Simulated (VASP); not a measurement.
# Na: single point with PBEsol

Crystal: Na.

```xyz
1
Lattice="-1.8946 1.8946 2.4815 1.8946 -1.8946 2.4815 1.8946 1.8946 -2.4815" Properties=species:S:1:pos:R:3 pbc="T T T"
Na    0.0000    0.0000    0.0000
```

| Quantity | Value |
| --- | --- |
| Program | VASP 6.6.1 |
| Task | single point |
| Functional | PBEsol |
| Potentials or basis | VASP PAW PBE potentials, release 64 (Na_pv) |
| Cutoff | 520 eV |
| k mesh | 16 × 16 × 16 |
| Occupations | gaussian, width 0.15 eV |
| Spin | no spin polarisation |

The pressure is 0.2 GPa and the band gap on the k mesh is zero (an odd number of electrons rules out a gap without spin polarisation).

Levels at points of the mesh, in eV from the Fermi level:
| k point | band 1 | band 2 | band 3 | band 4 | band 5 | band 6 | band 7 | band 8 | band 9 |
| --- | --- | --- | --- | --- | --- | --- | --- | --- | --- |
| (0.00, 0.00, 0.00) | -24.76 | -24.76 | -24.76 | -3.37 | 11.28 | 11.28 | 11.55 | 12.50 | 13.06 |
| (0.50, 0.00, 0.00) | -24.80 | -24.77 | -24.77 | 0.55 | 1.01 | 9.82 | 10.76 | 10.95 | 10.96 |
| (0.50, 0.50, 0.00) | -24.80 | -24.78 | -24.77 | 1.53 | 2.11 | 6.64 | 7.63 | 7.67 | 9.68 |
| (0.50, 0.50, 0.50) | -24.80 | -24.78 | -24.78 | 2.37 | 2.88 | 5.92 | 6.77 | 6.77 | 9.01 |

It took 80 s on 1 thread of AMD EPYC 7R43 64-Core Processor (Zen 3) (shared host), peak memory 0.19 GiB.

Caveat: the PAW data sets were made with another functional, which shifts forces and pressure a little.
